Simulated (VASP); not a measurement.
# InSb3 (P4mm) in VASP: further runs

InSb3 is run at these levels: PBE; tasks: single point.

Everything below comes from runs of VASP 6.6.1. Logs are shortened: lines on timing, memory, paths and dates and some standing lists are left out, and cuts for length are marked.

### Step 1. The cell of the first run

Symmetry: P4mm, No. 99, tetragonal system. The conventional cell has a = 4.814 Å, b = 4.814 Å, c = 11.128 Å, α = 90.00°, β = 90.00°, γ = 90.00°. Within 4.5 Å of In (site symmetry 4mm) lie 12 Sb at 3.40 Å. Within 4.6 Å of In (site symmetry 4mm) lie 12 Sb at 3.40 to 4.59 Å. Sb (site symmetry 2mm) has 8 Sb at 3.40 to 4.59 Å and 4 In at 3.40 to 4.59 Å within 4.6 Å. Sb (site symmetry 2mm) has 4 In at 3.40 Å and 8 Sb at 3.40 Å within 4.5 Å. Within 4.5 Å of Sb (site symmetry 4mm) lie 8 Sb at 3.40 Å and 4 In at 3.40 Å. Sb (site symmetry 4mm) has 4 In at 3.40 Å and 8 Sb at 3.40 to 4.59 Å within 4.6 Å.

### Step 2. Single point, PBE (the distance across one plane changed)

Contents of INCAR:

```
SYSTEM = InSb3
PREC = Accurate
ENCUT = 520
EDIFF = 1E-6
ISMEAR = 0
SIGMA = 0.15
LREAL = .False.
LASPH = .True.
NELM = 80
ALGO = Normal
ISIF = 2
LWAVE = .False.
LCHARG = .False.
GGA = PE
NBANDS = 38
```

Contents of KPOINTS:

```
Automatic mesh
0
Gamma
  10 10 5
  0 0 0
```

Contents of POSCAR:

```
InSb3
1.0
    0.0000000000     -4.8138367962      0.0000000000
    0.0000000000      0.0000000000     -4.8138367962
   11.1276735925      0.0000000000      0.0000000000
In Sb
2 6
Direct
    1.0000000000      1.0000000000      0.3244503505
    1.0000000000      1.0000000000      0.7570508178
    0.0000000000      0.5000000000      0.1081501168
    0.0000000000      0.5000000000      0.5407505841
    0.5000000000      0.5000000000      0.3244503505
    0.5000000000      0.5000000000      0.7570508178
    0.5000000000      0.0000000000      0.1081501168
    0.5000000000      0.0000000000      0.5407505841
```

Potentials or basis: VASP PAW PBE potentials, release 64 (In_d, Sb).

The run is started by

```console
> cat potpaw_PBE.64/In_d/POTCAR potpaw_PBE.64/Sb/POTCAR > POTCAR
> mpirun -np 1 vasp_std > vasp.out
```

OUTCAR:

```text
SYSTEM = InSb3
   PREC = Accurate
   ENCUT = 520
   EDIFF = 1E-6
   ISMEAR = 0
   LREAL = .False.
   LASPH = .True.
   NELM = 80
   ISIF = 2
   GGA = PE

 ion  position               nearest neighbor table
   1  0.000  0.000  0.324-   4 3.40   8 3.40   4 3.40   8 3.40   5 3.40   5 3.40   5 3.40   5 3.40
                             3 3.40   7 3.40   7 3.40   3 3.40
   2  0.000  0.000  0.757-   6 3.40   6 3.40   6 3.40   6 3.40   4 3.40   8 3.40   8 3.40   4 3.40

   3  0.000  0.500  0.108-   7 3.40   7 3.40   7 3.40   7 3.40   5 3.40   5 3.40   1 3.40   1 3.40
[... 9 lines left out ...]
   8  0.500  0.000  0.541-   1 3.40   5 3.40   5 3.40   1 3.40   4 3.40   4 3.40   4 3.40   4 3.40
                             2 3.40   2 3.40   6 3.40   6 3.40

  LATTYP: Found a simple tetragonal cell.
 ALAT       =     4.8138367962
 C/A-ratio  =     2.3116017563

  Lattice vectors:

 A1 = (   0.0000000000,  -4.8138367962,   0.0000000000)
 A2 = (   0.0000000000,   0.0000000000,  -4.8138367962)
 A3 = (  11.1276735925,   0.0000000000,   0.0000000000)

Analysis of symmetry for initial positions (statically):
=====================================================================
 Subroutine PRICEL returns:
 Original cell was already a primitive cell.

 Routine SETGRP: Setting up the symmetry group for a
 simple tetragonal supercell.

 Subroutine GETGRP returns: Found  8 space group operations
 (whereof  8 operations were pure point group operations)
 out of a pool of 16 trial point group operations.

The static configuration has the point symmetry C_4v.

Analysis of symmetry for dynamics (positions and initial velocities):
=====================================================================
 Subroutine PRICEL returns:
 Original cell was already a primitive cell.

 Routine SETGRP: Setting up the symmetry group for a
 simple tetragonal supercell.

 Subroutine GETGRP returns: Found  8 space group operations
 (whereof  8 operations were pure point group operations)
 out of a pool of 16 trial point group operations.

The dynamic configuration has the point symmetry C_4v.

 Subroutine INISYM returns: Found  8 space group operations
 (whereof  8 operations are pure point group operations),
 and found     1 'primitive' translations

[... 110 lines left out ...]
   IBRION =     -1    ionic relax: 0-MD 1-quasi-New 2-CG
   NFREE  =      0    steps in history (QN), initial steepest desc. (CG)
   ISIF   =      2    stress and relaxation
   ISYM   =      2    0-nonsym 1-usesym 2-fastsym
   POTIM  = 0.5000    time-step for ionic-motion
   TEBEG  =    0.0;   TEEND  =   0.0 temperature during run
   PSTRESS=    0.0 pullay stress
   NELECT =      56.0000    total number of electrons
   NUPDOWN=      -1.0000    fix difference up-down
   EMIN   =  10.00;   EMAX   =-10.00  energy-range for DOS
   EFERMI =   0.00;   METHOD = LEGACY
   ISMEAR =     0;   SIGMA  =   0.15  broadening in eV -4-tet -1-fermi 0-gaus
   EFERMI_NEDOS =   21; number of points for ismear=-14 and -15
   IALGO  =     38    algorithm
   IMIX   =      4    mixing-type and parameters
     AMIX     =   0.40;   BMIX     =  1.00
     AMIX_MAG =   1.60;   BMIX_MAG =  1.00
  volume/ion in A,a.u.               =      32.23       217.52
  Fermi-wavevector in a.u.,A,eV,Ry     =   0.984030  1.859548 13.174734  0.968316
  Thomas-Fermi vector in A             =   2.115233
   LORBIT       =      0    0 simple, 1 ext, 2 COOP (PROOUT), +10 PAW based schemes
   GGA     = PE    functional components
   LHFCALC =     F    Hartree Fock is set to
   AEXX    =    0.0000 exact exchange contribution
   IVDW    =     0    specifies the selected vdW correction
   LEPSILON=     F    determine dielectric tensor
   LRPA    =     F    only Hartree local field effects (RPA)
 non-spin polarized calculation
 Gauss-broadening in eV      SIGMA  =   0.15
  energy-cutoff  :      520.00
  volume of cell :      257.86
 maximum number of plane-waves:      6984
 NGX is ok and might be reduce to    36

 number of electron      56.0000011 magnetization

 Free energy of the ion-electron system (eV)
  ---------------------------------------------------
  ext. energy  EPLUGINS =         0.00000000
  ---------------------------------------------------
  free energy    TOTEN  =       -27.76477440 eV

  energy without entropy =      -27.70380760  energy(sigma->0) =      -27.73429100

 E-fermi :   6.0609     XC(G=0):  -9.2876

 val. band max:        6.0579696943   @ k =   0.4000   0.4000   0.0000
 cond. band min:       6.0611067340   @ k =   0.3000   0.1000   0.0000
 fundamental gap:      0.0031370397
 Fermi energy:         6.0608794838

 k-point     1 :       0.0000    0.0000    0.0000
  band No.  band energies     occupation
      1      -8.3717      2.00000
      2      -8.3653      2.00000
      3      -8.3621      2.00000
      4      -8.3621      2.00000
      5      -8.3610      2.00000
      6      -8.3519      2.00000
[... 973 lines left out ...]
     37       8.9041      0.00000
     38       9.5684      0.00000

 [... further k-points ...]

------------------------ aborting loop because EDIFF is reached ----------------------------------------

  FORCE on cell =-STRESS in cart. coord.  units (eV):
  Direction    XX          YY          ZZ          XY          YZ          ZX
  --------------------------------------------------------------------------------------
  -------------------------------------------------------------------------------------
  Total       -3.1904282     -4.3269388     -4.3269388      0.0000000      0.0000000     -0.0000000
  in kB      -19.8231406    -26.8846403    -26.8846403      0.0000000      0.0000000     -0.0000000
  external PRESSURE =     -24.5308071 kB  Pullay stress =       0.0000000 kB

 VOLUME and BASIS-vectors are now :
 -----------------------------------------------------------------------------
  energy-cutoff  :      520.00
  volume of cell :      257.86
      direct lattice vectors                 reciprocal lattice vectors
     0.000000000 -4.813836796  0.000000000     0.000000000 -0.207734504  0.000000000
     0.000000000  0.000000000 -4.813836796     0.000000000  0.000000000 -0.207734504
    11.127673593  0.000000000  0.000000000     0.089866044  0.000000000  0.000000000

 POSITION                                       TOTAL-FORCE (eV/Angst)
 -----------------------------------------------------------------------------------
      3.61038      0.00000      0.00000        -0.125401      0.000000     -0.000000
      8.42421      0.00000      0.00000         0.369785      0.000000      0.000000
      1.20346      0.00000     -2.40692         0.012923     -0.000000      0.000000
      6.01730      0.00000     -2.40692         0.199172     -0.000000      0.000000
      3.61038     -2.40692     -2.40692        -0.334098      0.000000      0.000000
      8.42421     -2.40692     -2.40692        -0.334477      0.000000     -0.000000
      1.20346     -2.40692      0.00000         0.012923      0.000000      0.000000
      6.01730     -2.40692      0.00000         0.199172      0.000000      0.000000
 -----------------------------------------------------------------------------------
    total drift:                               -0.000367      0.000000      0.000000

  FREE ENERGIE OF THE ION-ELECTRON SYSTEM (eV)
  ---------------------------------------------------
  free  energy   TOTEN  =       -27.7647744000 eV

  energy  without entropy=      -27.7038075964  energy(sigma->0) =      -27.73429100
```

Run time: 3.6 min. Hardware: 1 thread of AMD EPYC 9R45 (Zen 5), shared host; peak memory 0.62 GiB.

What came out:

- Free energy: -27.7648 eV
- Pressure: -2.5 GPa
- Largest force: 0.370 eV/Å
- Band gap on the k mesh: zero (bands 28 and 29 overlap by 0.83 eV)

Forces in eV/Å, atoms in the order of the input:
```
In  -0.125  0.000  0.000
In   0.370  0.000  0.000
Sb   0.013  0.000  0.000
Sb   0.199  0.000  0.000
Sb  -0.334  0.000  0.000
Sb  -0.334  0.000  0.000
Sb   0.013  0.000  0.000
Sb   0.199  0.000  0.000
```

Levels at points of the mesh, in eV from the Fermi level:
| k point | band 24 | band 25 | band 26 | band 27 | band 28 | band 29 | band 30 | band 31 | band 32 | band 33 |
| --- | --- | --- | --- | --- | --- | --- | --- | --- | --- | --- |
| (0.00, 0.00, 0.00) | -1.31 | -1.31 | -0.60 | -0.52 | 0.23 | 0.23 | 0.52 | 0.61 | 1.63 | 1.72 |
| (0.50, 0.00, 0.00) | -1.45 | -1.42 | -1.39 | -1.13 | -0.88 | -0.38 | -0.14 | 0.28 | 1.52 | 1.61 |
| (0.50, 0.50, 0.00) | -2.30 | -2.30 | -1.33 | -0.74 | -0.46 | -0.46 | 1.38 | 2.41 | 2.68 | 2.68 |

Caveat: the cell differs from its parent crystal (the distance across one plane changed); spin-orbit coupling is left out, which moves the levels of the heavy elements.

### Step 3. Single point, PBE (the distance across one plane changed)

Contents of INCAR:

```
SYSTEM = InSb3
  ALGO = Normal
  EDIFF = 1E-6
  ENCUT = 520
  GGA = PE
  ISIF = 2
  ISMEAR = 0
  LASPH = .True.
  LCHARG = .True.
  LELF = .True.
  LREAL = .False.
  LVHAR = .True.
  LWAVE = .False.
  NBANDS = 38
  NELM = 80
  PREC = Accurate
  SIGMA = 0.15
```

Contents of KPOINTS:

```
k-points
0
Gamma
  10 10 5
  0 0 0
```

Contents of POSCAR:

```
InSb3
1.0
    0.0000000000     -4.8138367962      0.0000000000
    0.0000000000      0.0000000000     -4.8138367962
   11.6276735925      0.0000000000      0.0000000000
In Sb
2 6
Direct
    1.0000000000      1.0000000000      0.3104987054
    1.0000000000      1.0000000000      0.7244969792
    0.0000000000      0.5000000000      0.1034995685
    0.0000000000      0.5000000000      0.5174978423
    0.5000000000      0.5000000000      0.3104987054
    0.5000000000      0.5000000000      0.7244969792
    0.5000000000      0.0000000000      0.1034995685
    0.5000000000      0.0000000000      0.5174978423
```

Potentials or basis: VASP PAW PBE potentials, release 64 (In_d, Sb).

The run is started by

```console
> cat potpaw_PBE.64/In_d/POTCAR potpaw_PBE.64/Sb/POTCAR > POTCAR
> mpirun -np 1 vasp_std > vasp.out
```

OUTCAR:

```text
SYSTEM = InSb3
   EDIFF = 1E-6
   ENCUT = 520
   GGA = PE
   ISIF = 2
   ISMEAR = 0
   LASPH = .True.
   LREAL = .False.
   NELM = 80
   PREC = Accurate

 ion  position               nearest neighbor table
   1  0.000  0.000  0.310-   3 3.40   4 3.40   7 3.40   8 3.40   3 3.40   4 3.40   7 3.40   8 3.40
                             5 3.40   5 3.40   5 3.40   5 3.40
   2  0.000  0.000  0.724-   4 3.40   8 3.40   4 3.40   8 3.40   6 3.40   6 3.40   6 3.40   6 3.40

   3  0.000  0.500  0.103-   1 3.40   5 3.40   1 3.40   5 3.40   7 3.40   7 3.40   7 3.40   7 3.40
[... 9 lines left out ...]
   8  0.500  0.000  0.517-   2 3.40   6 3.40   6 3.40   2 3.40   5 3.40   5 3.40   1 3.40   1 3.40
                             4 3.40   4 3.40   4 3.40   4 3.40

  LATTYP: Found a simple tetragonal cell.
 ALAT       =     4.8138367962
 C/A-ratio  =     2.4154690084

  Lattice vectors:

 A1 = (   0.0000000000,  -4.8138367962,   0.0000000000)
 A2 = (   0.0000000000,   0.0000000000,  -4.8138367962)
 A3 = (  11.6276735925,   0.0000000000,   0.0000000000)

Analysis of symmetry for initial positions (statically):
=====================================================================
 Subroutine PRICEL returns:
 Original cell was already a primitive cell.

 Routine SETGRP: Setting up the symmetry group for a
 simple tetragonal supercell.

 Subroutine GETGRP returns: Found  8 space group operations
 (whereof  8 operations were pure point group operations)
 out of a pool of 16 trial point group operations.

The static configuration has the point symmetry C_4v.

Analysis of symmetry for dynamics (positions and initial velocities):
=====================================================================
 Subroutine PRICEL returns:
 Original cell was already a primitive cell.

 Routine SETGRP: Setting up the symmetry group for a
 simple tetragonal supercell.
[... 140 lines left out ...]
  Thomas-Fermi vector in A             =   2.099794
   LORBIT       =      0    0 simple, 1 ext, 2 COOP (PROOUT), +10 PAW based schemes
   GGA     = PE    functional components
   LHFCALC =     F    Hartree Fock is set to
   AEXX    =    0.0000 exact exchange contribution
   IVDW    =     0    specifies the selected vdW correction
   LEPSILON=     F    determine dielectric tensor
   LRPA    =     F    only Hartree local field effects (RPA)
 non-spin polarized calculation
 Gauss-broadening in eV      SIGMA  =   0.15
  energy-cutoff  :      520.00
  volume of cell :      269.45
 maximum number of plane-waves:      7324
 NGX is ok and might be reduce to    36

 number of electron      56.0000013 magnetization

 Free energy of the ion-electron system (eV)
  ---------------------------------------------------
  ext. energy  EPLUGINS =         0.00000000
  ---------------------------------------------------
  free energy    TOTEN  =       -27.62214672 eV

  energy without entropy =      -27.55654621  energy(sigma->0) =      -27.58934646

 E-fermi :   5.6069     XC(G=0):  -9.0126

 val. band max:        5.6042236965   @ k =   0.5000   0.3000   0.4000
 cond. band min:       5.6085851183   @ k =   0.4000   0.0000   0.2000
 fundamental gap:      0.0043614218
 Fermi energy:         5.6068834152

 k-point     1 :       0.0000    0.0000    0.0000
  band No.  band energies     occupation
      1      -8.8093      2.00000
      2      -8.8028      2.00000
      3      -8.7946      2.00000
      4      -8.7946      2.00000
      5      -8.7934      2.00000
      6      -8.7924      2.00000
[... 973 lines left out ...]
     37       8.3870      0.00000
     38       9.1574      0.00000

 [... further k-points ...]

------------------------ aborting loop because EDIFF is reached ----------------------------------------

  FORCE on cell =-STRESS in cart. coord.  units (eV):
  Direction    XX          YY          ZZ          XY          YZ          ZX
  --------------------------------------------------------------------------------------
  -------------------------------------------------------------------------------------
  Total       -2.7725703     -4.4944466     -4.4944466      0.0000000      0.0000000      0.0000000
  in kB      -16.4860872    -26.7246021    -26.7246021      0.0000000      0.0000000      0.0000000
  external PRESSURE =     -23.3117638 kB  Pullay stress =       0.0000000 kB

 VOLUME and BASIS-vectors are now :
 -----------------------------------------------------------------------------
  energy-cutoff  :      520.00
  volume of cell :      269.45
      direct lattice vectors                 reciprocal lattice vectors
     0.000000000 -4.813836796  0.000000000     0.000000000 -0.207734504  0.000000000
     0.000000000  0.000000000 -4.813836796     0.000000000  0.000000000 -0.207734504
    11.627673593  0.000000000  0.000000000     0.086001726  0.000000000  0.000000000

 POSITION                                       TOTAL-FORCE (eV/Angst)
 -----------------------------------------------------------------------------------
      3.61038      0.00000      0.00000        -0.153865      0.000000     -0.000000
      8.42421      0.00000      0.00000         0.300950      0.000000      0.000000
      1.20346      0.00000     -2.40692         0.121715      0.000000     -0.000000
      6.01730      0.00000     -2.40692         0.232014      0.000000     -0.000000
      3.61038     -2.40692     -2.40692        -0.359292      0.000000      0.000000
      8.42421     -2.40692     -2.40692        -0.495251      0.000000      0.000000
      1.20346     -2.40692      0.00000         0.121715      0.000000     -0.000000
      6.01730     -2.40692      0.00000         0.232014     -0.000000     -0.000000
 -----------------------------------------------------------------------------------
    total drift:                               -0.001306      0.000000      0.000000

  FREE ENERGIE OF THE ION-ELECTRON SYSTEM (eV)
  ---------------------------------------------------
  free  energy   TOTEN  =       -27.6221467180 eV

  energy  without entropy=      -27.5565462091  energy(sigma->0) =      -27.58934646
```

Wall time 4.6 min (1 thread of AMD EPYC 9R45 (Zen 5), shared host); peak memory 0.64 GiB.

Results:

| Quantity | Value |
| --- | --- |
| Free energy | -27.6221 eV |
| Pressure | -2.3 GPa |
| Largest force | 0.495 eV/Å |
| Band gap on the k mesh | zero (bands 28 and 29 overlap by 0.81 eV) |

Forces in eV/Å, atoms in the order of the input:
```
In  -0.154  0.000  0.000
In   0.301  0.000  0.000
Sb   0.122  0.000  0.000
Sb   0.232  0.000  0.000
Sb  -0.359  0.000  0.000
Sb  -0.495  0.000  0.000
Sb   0.122  0.000  0.000
Sb   0.232  0.000  0.000
```

Caveat: the cell differs from its parent crystal (the distance across one plane changed); spin-orbit coupling is left out, which moves the levels of the heavy elements.
